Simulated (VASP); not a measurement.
# NaTmI4 (P6/mmm) in VASP: further runs

The runs below take NaTmI4 through single point, relaxation of cell and atoms, with PBE, revPBE.

Program: VASP 6.6.1. These are calculated values, not measurements. Logs are shortened: lines on timing, memory, paths and dates and some standing lists are left out, and cuts for length are marked.

### Step 1. The cell of the first run

It takes space group P6/mmm (No. 191, hexagonal). The conventional cell has a = 6.207 Å, b = 6.207 Å, c = 7.376 Å, α = 90.00°, β = 90.00°, γ = 120.00°. Na (site symmetry 6/mmm) has 6 I at 3.58 Å and 2 Tm at 3.69 Å within 4.7 Å. Tm (site symmetry 6/mmm) has 6 I at 3.58 Å and 2 Na at 3.69 Å within 4.7 Å. Within 4.7 Å of I (site symmetry -6m2) lie 5 I at 3.58 to 3.69 Å and 3 Tm at 3.58 Å. Within 4.7 Å of I (site symmetry -6m2) lie 5 I at 3.58 to 3.69 Å and 3 Na at 3.58 Å.

The cell was built from a structure type or drawn by symmetry, and may not be a known phase.

### Step 2. Single point, PBE

INCAR

```
SYSTEM = NaTmI4
ALGO = Normal
EDIFF = 1E-6
ENCUT = 500
GGA = PE
GGA_COMPAT = .FALSE.
ISIF = 2
ISMEAR = 0
LASPH = .TRUE.
LCHARG = .FALSE.
LMAXMIX = 6
LREAL = .FALSE.
LWAVE = .FALSE.
NBANDS = 31
NELM = 200
PREC = Accurate
SIGMA = 0.1
```

KPOINTS

```
k-points
0
G
  3 3 4
  0 0 0
```

POSCAR

```
NaTmI4
1.0
    6.2066901600      0.0000000000      0.0000000000
   -3.1033450800      5.3751513500      0.0000000000
    0.0000000000      0.0000000000      7.3761553400
Na Tm I
1 1 4
Direct
    0.0000000000      0.0000000000      0.5000000000
    0.0000000000      0.0000000000      0.0000000000
    0.3333333300      0.6666666700      0.0000000000
    0.6666666700      0.3333333300      0.0000000000
    0.3333333300      0.6666666700      0.5000000000
    0.6666666700      0.3333333300      0.5000000000
```

Potentials or basis: VASP PAW PBE potentials, release 64 (Na_pv, Tm_3, I), 4f in core.

Run with:

```sh
$ cat potpaw_PBE.64/Na_pv/POTCAR potpaw_PBE.64/Tm_3/POTCAR potpaw_PBE.64/I/POTCAR > POTCAR
$ mpirun -np 1 vasp_std > vasp.out
```

OUTCAR:

```text
SYSTEM = NaTmI4
   EDIFF = 1E-6
   ENCUT = 500
   GGA = PE
   ISIF = 2
   ISMEAR = 0
   LASPH = .TRUE.
   LREAL = .FALSE.
   NELM = 200
   PREC = Accurate

 ion  position               nearest neighbor table
   1  0.000  0.000  0.500-
   2  0.000  0.000  0.000-   3 3.58   4 3.58   3 3.58   4 3.58   4 3.58   3 3.58
   3  0.333  0.667  0.000-   2 3.58   2 3.58   2 3.58
   4  0.667  0.333  0.000-   2 3.58   2 3.58   2 3.58
   5  0.333  0.667  0.500-
   6  0.667  0.333  0.500-

  LATTYP: Found a hexagonal cell.
 ALAT       =     6.2066901600
 C/A-ratio  =     1.1884200999

  Lattice vectors:

 A1 = (   6.2066901600,   0.0000000000,   0.0000000000)
 A2 = (  -3.1033450800,   5.3751513500,   0.0000000000)
 A3 = (   0.0000000000,   0.0000000000,   7.3761553400)

Analysis of symmetry for initial positions (statically):
=====================================================================
 Subroutine PRICEL returns:
 Original cell was already a primitive cell.

 Routine SETGRP: Setting up the symmetry group for a
 hexagonal supercell.

 Subroutine GETGRP returns: Found 24 space group operations
 (whereof 24 operations were pure point group operations)
 out of a pool of 24 trial point group operations.

The static configuration has the point symmetry D_6h.

Analysis of symmetry for dynamics (positions and initial velocities):
=====================================================================
 Subroutine PRICEL returns:
 Original cell was already a primitive cell.

 Routine SETGRP: Setting up the symmetry group for a
 hexagonal supercell.

 Subroutine GETGRP returns: Found 24 space group operations
 (whereof 24 operations were pure point group operations)
 out of a pool of 24 trial point group operations.

The dynamic configuration has the point symmetry D_6h.

 Subroutine INISYM returns: Found 24 space group operations
 (whereof 24 operations are pure point group operations),
 and found     1 'primitive' translations

----------------------------------------------------------------------------------------

                                     Primitive cell

  volume of cell :     246.0825

  direct lattice vectors                    reciprocal lattice vectors
     6.206690160  0.000000000  0.000000000     0.161116469  0.093020637  0.000000000
    -3.103345080  5.375151350  0.000000000     0.000000000  0.186041273  0.000000000
     0.000000000  0.000000000  7.376155340     0.000000000  0.000000000  0.135571982

  length of vectors
     6.206690160  6.206690158  7.376155340     0.186041273  0.186041273  0.135571982

  position of ions in fractional coordinates (direct lattice)
     0.000000000  0.000000000  0.500000000
     0.000000000  0.000000000  0.000000000
     0.333333330  0.666666670  0.000000000
     0.666666670  0.333333330  0.000000000
     0.333333330  0.666666670  0.500000000
     0.666666670  0.333333330  0.500000000

  ion indices of the primitive-cell ions
   primitive index   ion index
                 1           1
                 2           2
                 3           3
                 4           4
                 5           5
                 6           6

----------------------------------------------------------------------------------------

 KPOINTS: k-points

Automatic generation of k-mesh.
 Grid dimensions read from file:
 generate k-points for:    3    3    4

 Generating k-lattice:

  Cartesian coordinates                     Fractional coordinates (reciprocal lattice)
     0.053705490  0.031006879  0.000000000     0.333333333 -0.000000000  0.000000000
     0.000000000  0.062013758  0.000000000     0.000000000  0.333333333  0.000000000
     0.000000000  0.000000000  0.033892996     0.000000000  0.000000000  0.250000000

  Length of vectors
     0.062013758  0.062013758  0.033892996

  Shift w.r.t. Gamma in fractional coordinates (k-lattice)
     0.000000000  0.000000000  0.000000000

 Subroutine IBZKPT returns following result:
 ===========================================

 Found      9 irreducible k-points:

 Following reciprocal coordinates:
            Coordinates               Weight
  0.000000  0.000000  0.000000      1.000000
  0.333333  0.000000  0.000000      6.000000
  0.333333  0.333333  0.000000      2.000000
  0.000000  0.000000  0.250000      2.000000
  0.333333  0.000000  0.250000     12.000000
  0.333333  0.333333  0.250000      4.000000
  0.000000  0.000000  0.500000      1.000000
  0.333333  0.000000  0.500000      6.000000
  0.333333  0.333333  0.500000      2.000000
   k-points           NKPTS =      9   k-points in BZ     NKDIM =      9   number of bands    NBANDS=     31
   number of dos      NEDOS =    301   number of ions     NIONS =      6
   total plane-waves  NPLWV = 124416
   dimension x,y,z NGX =    48 NGY =   48 NGZ =   54
   dimension x,y,z NGXF=    96 NGYF=   96 NGZF=  108
   ions per type =               1   1   4
   NGX,Y,Z   is equivalent  to a cutoff of  12.86, 12.86, 12.17 a.u.
   NGXF,Y,Z  is equivalent  to a cutoff of  25.71, 25.71, 24.34 a.u.
 SYSTEM =  NaTmI4
   PREC   = accura    normal or accurate (medium, high low for compatibility)
   ISTART =      0    job   : 0-new  1-cont  2-samecut
   ICHARG =      2    charge: 1-file 2-atom 10-const
   ISPIN  =      1    spin polarized calculation?
   LNONCOLLINEAR =      F non collinear calculations
   LSORBIT =      F    spin-orbit coupling
   LASPH  =      T    aspherical Exc in radial PAW
   ENCUT  =  500.0 eV  36.75 Ry    6.06 a.u.  11.32 11.32 13.45*2*pi/ulx,y,z
   NELM   =    200;   NELMIN=  2; NELMDL= -5     # of ELM steps
   EDIFF  = 0.1E-05   stopping-criterion for ELM
   LREAL  =      F    real-space projection
   EDIFFG = 0.1E-04   stopping-criterion for IOM
   NSW    =      0    number of steps for IOM
   IBRION =     -1    ionic relax: 0-MD 1-quasi-New 2-CG
   NFREE  =      0    steps in history (QN), initial steepest desc. (CG)
   ISIF   =      2    stress and relaxation
   ISYM   =      2    0-nonsym 1-usesym 2-fastsym
   POTIM  = 0.5000    time-step for ionic-motion
   TEBEG  =    0.0;   TEEND  =   0.0 temperature during run
   PSTRESS=    0.0 pullay stress
   NELECT =      44.0000    total number of electrons
   NUPDOWN=      -1.0000    fix difference up-down
   EMIN   =  10.00;   EMAX   =-10.00  energy-range for DOS
   EFERMI =   0.00;   METHOD = LEGACY
   ISMEAR =     0;   SIGMA  =   0.10  broadening in eV -4-tet -1-fermi 0-gaus
   EFERMI_NEDOS =   21; number of points for ismear=-14 and -15
   IALGO  =     38    algorithm
   IMIX   =      4    mixing-type and parameters
     AMIX     =   0.40;   BMIX     =  1.00
     AMIX_MAG =   1.60;   BMIX_MAG =  1.00
  volume/ion in A,a.u.               =      41.01       276.77
  Fermi-wavevector in a.u.,A,eV,Ry     =   0.922286  1.742867 11.573263  0.850611
  Thomas-Fermi vector in A             =   2.047796
   LORBIT       =      0    0 simple, 1 ext, 2 COOP (PROOUT), +10 PAW based schemes
   GGA     = PE    functional components
   LHFCALC =     F    Hartree Fock is set to
   AEXX    =    0.0000 exact exchange contribution
   IVDW    =     0    specifies the selected vdW correction
   LEPSILON=     F    determine dielectric tensor
   LRPA    =     F    only Hartree local field effects (RPA)
 non-spin polarized calculation
 Gauss-broadening in eV      SIGMA  =   0.10
  energy-cutoff  :      500.00
  volume of cell :      246.08
 maximum number of plane-waves:      6291
 NGX is ok and might be reduce to    48
   NGX = 23   NGY = 23   NGZ = 27

 number of electron      43.9999994 magnetization

 Free energy of the ion-electron system (eV)
  ---------------------------------------------------
  ext. energy  EPLUGINS =         0.00000000
  ---------------------------------------------------
  free energy    TOTEN  =       -13.27552536 eV

  energy without entropy =      -13.24763652  energy(sigma->0) =      -13.26158094

 E-fermi :   2.6043     XC(G=0):  -7.9274

 val. band max:        2.5350903875   @ k =   0.3333   0.3333   0.0000
 cond. band min:       2.6577893238   @ k =   0.3333   0.0000   0.0000
 fundamental gap:      0.1226989364
 Fermi energy:         2.6042812835

 k-point     1 :       0.0000    0.0000    0.0000
  band No.  band energies     occupation
      1     -25.3792      2.00000
      2     -25.3350      2.00000
      3     -25.3350      2.00000
      4     -21.8172      2.00000
      5     -21.7299      2.00000
      6     -21.7299      2.00000
[... 23 lines left out ...]
     30       6.5810      0.00000
     31       7.4404      0.00000

 k-point     2 :       0.3333    0.0000    0.0000
  band No.  band energies     occupation
      1     -25.3792      2.00000
      2     -25.3355      2.00000
      3     -25.3351      2.00000
      4     -21.8172      2.00000
      5     -21.7300      2.00000
      6     -21.7299      2.00000
[... 23 lines left out ...]
     30       6.6286      0.00000
     31       7.2084      0.00000

 k-point     3 :       0.3333    0.3333    0.0000
  band No.  band energies     occupation
      1     -25.3792      2.00000
      2     -25.3354      2.00000
      3     -25.3354      2.00000
      4     -21.8172      2.00000
      5     -21.7300      2.00000
      6     -21.7300      2.00000
[... 23 lines left out ...]
     30       6.9663      0.00000
     31       7.7689      0.00000

 k-point     4 :       0.0000    0.0000    0.2500
  band No.  band energies     occupation
      1     -25.3791      2.00000
      2     -25.3350      2.00000
      3     -25.3350      2.00000
      4     -21.8174      2.00000
      5     -21.7299      2.00000
      6     -21.7299      2.00000
[... 125 lines left out ...]
     30       7.7445      0.00000
     31       7.7445      0.00000

 k-point     8 :       0.3333    0.0000    0.5000
  band No.  band energies     occupation
      1     -25.3791      2.00000
      2     -25.3355      2.00000
      3     -25.3351      2.00000
      4     -21.8175      2.00000
      5     -21.7300      2.00000
      6     -21.7299      2.00000
[... 23 lines left out ...]
     30       7.0359      0.00000
     31       7.2225      0.00000

 k-point     9 :       0.3333    0.3333    0.5000
  band No.  band energies     occupation
      1     -25.3791      2.00000
      2     -25.3354      2.00000
      3     -25.3354      2.00000
      4     -21.8175      2.00000
      5     -21.7300      2.00000
      6     -21.7300      2.00000
[... 23 lines left out ...]
     30       7.6212      0.00000
     31       7.9574      0.00000

------------------------ aborting loop because EDIFF is reached ----------------------------------------

  FORCE on cell =-STRESS in cart. coord.  units (eV):
  Direction    XX          YY          ZZ          XY          YZ          ZX
  --------------------------------------------------------------------------------------
  -------------------------------------------------------------------------------------
  Total       -6.2696925     -6.2696925      5.7236166      0.0000000      0.0000000      0.0000000
  in kB      -40.8202824    -40.8202823     37.2649290      0.0000000      0.0000000      0.0000000
  external PRESSURE =     -14.7918786 kB  Pullay stress =       0.0000000 kB

 VOLUME and BASIS-vectors are now :
 -----------------------------------------------------------------------------
  energy-cutoff  :      500.00
  volume of cell :      246.08
      direct lattice vectors                 reciprocal lattice vectors
     6.206690160  0.000000000  0.000000000     0.161116469  0.093020637  0.000000000
    -3.103345080  5.375151350  0.000000000     0.000000000  0.186041273  0.000000000
     0.000000000  0.000000000  7.376155340     0.000000000  0.000000000  0.135571982

 POSITION                                       TOTAL-FORCE (eV/Angst)
 -----------------------------------------------------------------------------------
      0.00000      0.00000      3.68808        -0.000000      0.000000      0.000000
      0.00000      0.00000      0.00000        -0.000000      0.000000      0.000000
     -0.00000      3.58343      0.00000         0.000000      0.000000      0.000000
      3.10335      1.79172      0.00000        -0.000000      0.000000      0.000000
     -0.00000      3.58343      3.68808         0.000000      0.000000      0.000000
      3.10335      1.79172      3.68808        -0.000000      0.000000      0.000000
 -----------------------------------------------------------------------------------
    total drift:                               -0.000000      0.000000     -0.000000

  FREE ENERGIE OF THE ION-ELECTRON SYSTEM (eV)
  ---------------------------------------------------
  free  energy   TOTEN  =       -13.2755253597 eV

  energy  without entropy=      -13.2476365185  energy(sigma->0) =      -13.26158094
```

Run time: 88 s. Hardware: 1 thread of Intel Xeon Platinum 8488C (Sapphire Rapids), shared host; peak memory 0.36 GiB.

What came out:

- Free energy: -13.2755 eV
- Pressure: -1.5 GPa
- Band gap on the k mesh: zero (bands 22 and 23 overlap by 0.47 eV)

Stress tensor (GPa, compression positive):
```
-4.08  0.00  0.00
 0.00 -4.08  0.00
 0.00  0.00  3.73
```

Levels at points of the mesh, in eV from the Fermi level:
```tsv
k point	band 19	band 20	band 21	band 22	band 23	band 24	band 25	band 26
(0.00, 0.00, 0.00)	-0.89	-0.75	-0.75	-0.45	0.44	0.98	0.99	0.99
(0.00, 0.00, 0.50)	-1.61	-0.97	-0.93	-0.93	-0.41	1.08	1.15	1.15
```

Caveat: the k points lie up to 0.39 Å⁻¹ apart; spin-orbit coupling is left out, which moves the levels of the heavy elements; the 4f electrons are frozen in the core, so they carry no moment and show no levels; the run has no spin polarisation.

### Step 3. Single point, PBE

This run uses another cell than the first one, of 45.41 Å³/atom.

INCAR

```
SYSTEM = NaTmI4
PREC = Accurate
ENCUT = 500
EDIFF = 1E-6
ISMEAR = 0
SIGMA = 0.1
LREAL = .FALSE.
LASPH = .TRUE.
NELM = 200
ALGO = Normal
ISIF = 2
LWAVE = .FALSE.
LCHARG = .FALSE.
GGA = PE
NBANDS = 31
GGA_COMPAT = .FALSE.
LMAXMIX = 6
```

KPOINTS

```
Automatic mesh
0
G
  3 3 4
  0 0 0
```

POSCAR

```
NaTmI4
1.0
    5.8312178962      0.0000000000      0.0000000000
   -2.9156089481      5.0499828331      0.0000000000
    0.0000000000      0.0000000000      9.2526921556
Na Tm I
1 1 4
Direct
    0.0000000000      0.0000000000      0.5000000000
    0.0000000000      0.0000000000      0.0000000000
    0.3333333333      0.6666666667      0.0000000000
    0.6666666667      0.3333333333      0.0000000000
    0.3333333333      0.6666666667      0.5000000000
    0.6666666667      0.3333333333      0.5000000000
```

Potentials or basis: VASP PAW PBE potentials, release 64 (Na_pv, Tm_3, I), 4f in core.

Run with:

```sh
$ cat potpaw_PBE.64/Na_pv/POTCAR potpaw_PBE.64/Tm_3/POTCAR potpaw_PBE.64/I/POTCAR > POTCAR
$ mpirun -np 1 vasp_std > vasp.out
```

OUTCAR:

```text
SYSTEM = NaTmI4
   PREC = Accurate
   ENCUT = 500
   EDIFF = 1E-6
   ISMEAR = 0
   LREAL = .FALSE.
   LASPH = .TRUE.
   NELM = 200
   ISIF = 2
   GGA = PE

 ion  position               nearest neighbor table
   1  0.000  0.000  0.500-
   2  0.000  0.000  0.000-   3 3.37   4 3.37   3 3.37   4 3.37   4 3.37   3 3.37
   3  0.333  0.667  0.000-   4 3.37   2 3.37   4 3.37   2 3.37   2 3.37   4 3.37
   4  0.667  0.333  0.000-   3 3.37   2 3.37   3 3.37   2 3.37   2 3.37   3 3.37
   5  0.333  0.667  0.500-   6 3.37   6 3.37   6 3.37
   6  0.667  0.333  0.500-   5 3.37   5 3.37   5 3.37

  LATTYP: Found a hexagonal cell.
 ALAT       =     5.8312178962
 C/A-ratio  =     1.5867512277

  Lattice vectors:

 A1 = (   5.8312178962,   0.0000000000,   0.0000000000)
 A2 = (  -2.9156089481,   5.0499828331,   0.0000000000)
 A3 = (   0.0000000000,   0.0000000000,   9.2526921556)

Analysis of symmetry for initial positions (statically):
[... 164 lines left out ...]
  energy without entropy =      -14.34343813  energy(sigma->0) =      -14.36758219

 E-fermi :   2.2519     XC(G=0):  -7.2982

 val. band max:        2.1995763474   @ k =   0.3333   0.3333   0.0000
 cond. band min:       2.3466878139   @ k =   0.3333  -0.0000   0.0000
 fundamental gap:      0.1471114665
 Fermi energy:         2.2518605610

 k-point     1 :       0.0000    0.0000    0.0000
  band No.  band energies     occupation
      1     -25.9717      2.00000
      2     -25.8358      2.00000
      3     -25.8358      2.00000
      4     -21.9727      2.00000
      5     -21.8946      2.00000
      6     -21.8946      2.00000
[... 295 lines left out ...]
     30       6.1898      0.00000
     31       6.6405      0.00000

------------------------ aborting loop because EDIFF is reached ----------------------------------------

  FORCE on cell =-STRESS in cart. coord.  units (eV):
  Direction    XX          YY          ZZ          XY          YZ          ZX
  --------------------------------------------------------------------------------------
  -------------------------------------------------------------------------------------
  Total        0.0712262      0.0712262      0.1210896      0.0000000      0.0000000      0.0000000
  in kB        0.4188255      0.4188255      0.7120330      0.0000000      0.0000000      0.0000000
  external PRESSURE =       0.5165613 kB  Pullay stress =       0.0000000 kB

 VOLUME and BASIS-vectors are now :
 -----------------------------------------------------------------------------
  energy-cutoff  :      500.00
  volume of cell :      272.47
      direct lattice vectors                 reciprocal lattice vectors
     5.831217896  0.000000000  0.000000000     0.171490762  0.099010238  0.000000000
    -2.915608948  5.049982833  0.000000000     0.000000000  0.198020475  0.000000000
     0.000000000  0.000000000  9.252692156     0.000000000  0.000000000  0.108076653

 POSITION                                       TOTAL-FORCE (eV/Angst)
 -----------------------------------------------------------------------------------
      0.00000      0.00000      4.62635        -0.000000      0.000000      0.000000
      0.00000      0.00000      0.00000        -0.000000      0.000000      0.000000
     -0.00000      3.36666      0.00000         0.000000      0.000000      0.000000
      2.91561      1.68333      0.00000        -0.000000      0.000000     -0.000000
     -0.00000      3.36666      4.62635         0.000000     -0.000000     -0.000000
      2.91561      1.68333      4.62635        -0.000000      0.000000      0.000000
 -----------------------------------------------------------------------------------
    total drift:                               -0.000000      0.000000      0.000000

  FREE ENERGIE OF THE ION-ELECTRON SYSTEM (eV)
  ---------------------------------------------------
  free  energy   TOTEN  =       -14.3917262440 eV

  energy  without entropy=      -14.3434381282  energy(sigma->0) =      -14.36758219
```

Run time: 2.7 min. Hardware: 1 thread of Intel Xeon Platinum 8488C (Sapphire Rapids), shared host; peak memory 0.42 GiB.

What came out:

```
Free energy            : -14.3917 eV
Pressure               : 0.1 GPa
Band gap on the k mesh : zero (bands 22 and 23 overlap by 0.53 eV)
```

Levels at points of the mesh, in eV from the Fermi level:
| k point | band 18 | band 19 | band 20 | band 21 | band 22 | band 23 | band 24 | band 25 | band 26 | band 27 |
| --- | --- | --- | --- | --- | --- | --- | --- | --- | --- | --- |
| (0.00, 0.00, 0.00) | -2.28 | -2.19 | -0.83 | -0.83 | -0.66 | -0.58 | 0.71 | 0.71 | 0.92 | 2.51 |
| (0.00, 0.00, 0.50) | -2.59 | -2.13 | -0.85 | -0.85 | -0.77 | -0.37 | 0.73 | 0.73 | 0.97 | 2.10 |

Caveat: the k points lie up to 0.41 Å⁻¹ apart, too coarse for converged energies and pressures of a metal; spin-orbit coupling is left out, which moves the levels of the heavy elements; the 4f electrons are frozen in the core, so they carry no moment and show no levels; the run has no spin polarisation. Spin polarisation is off, so any magnetic state and its effect on volume and gap are missing.

[end of part 1 of 2]
